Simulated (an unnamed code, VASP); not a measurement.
**As in VASP and in the unnamed code**

```
As
1.0
     0.00000    1.99869    1.99869
     1.99869    0.00000    1.99869
     1.99869    1.99869    0.00000
As
1
Direct
  0.00000 0.00000 0.00000
```

Alike in both runs: task single point; functional LDA; k mesh 15 × 15 × 15; occupations fermi-dirac, width 0.1 eV; no spin polarisation.

|  | VASP | unnamed code |
| --- | --- | --- |
| version | VASP 6.6.1 | unnamed code |
| potentials or method | VASP PAW LDA potentials, release 64 (As), cutoff 520 eV | plane waves (420 eV) with PAW, scalar-relativistic |
| valence electrons in the cell | 5 | 15 |

VASP gave:

* pressure (GPa): 16.3

**Question.** What did the unnamed code give for the same quantities?

**Answer.** Pressure (GPa): 15.7.

LDA's correlation is that of Perdew and Zunger in VASP and of Perdew and Wang (1992) in the unnamed code. VASP's potentials hold 5 valence electrons a cell and the unnamed code's 15, so a difference there can come from the potentials and not from the codes.

Run times:

- unnamed code: 0.79 s of wall time on 2 threads of an Arm Neoverse V1.

Each time is that of a single run on a host shared with other jobs, which can slow it. A time includes anything else that the run computed. The unnamed code was a development build. These times show the scale of the cost.
